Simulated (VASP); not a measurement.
The system is Pt.

```
CELL_PARAMETERS angstrom
0.00000 1.96155 1.96155
1.96155 0.00000 1.96155
1.96155 1.96155 0.00000
ATOMIC_POSITIONS crystal
Pt 0.00000 0.00000 0.00000
```

- Program: VASP 6.6.1
- Task: relaxation of cell and atoms
- Functional: revPBE
- Potentials or basis: VASP PAW PBE potentials, release 64 (Pt)
- Cutoff: 600 eV
- k mesh: 14 × 14 × 14
- Occupations: fermi-dirac, width 0.05 eV
- Spin: collinear spin
- Starting moments: [1.0] μB

At the start: pressure 12.3 GPa; volume 15.09 Å³/atom.

Where does the relaxation end?

Over 4 steps the energy falls by 25.5 meV/atom and the volume is 15.80 Å³/atom (+4.7 %); space group Fm-3m (No. 225, to 0.1 Å) before and after; moment 0.00 μB per cell.

Step by step:
```
step  energy change (eV)  largest force (eV/Å)  pressure (GPa)  volume (Å³)
   1              0.0000                0.0000           12.25        15.09
   2              0.1132                0.0000          -19.89        17.76
   3             -0.0255                0.0000           -0.49        15.83
   4             -0.0255                0.0000           -0.06        15.80
```

Final structure:
```
Pt
1.0
     0.00000    1.99171    1.99171
     1.99171    0.00000    1.99171
     1.99171    1.99171    0.00000
Pt
1
Direct
  0.00000 0.00000 0.00000
```

Caveat: the PAW data sets were made with another functional, which shifts forces and pressure a little.

The revPBE cell relaxation behind this took 36 s of wall time on one MPI rank of Intel Xeon 6975P-C (Granite Rapids). The command was `mpirun -np 1 vasp_std > vasp.out`. The host was shared with other jobs, which can slow a run.
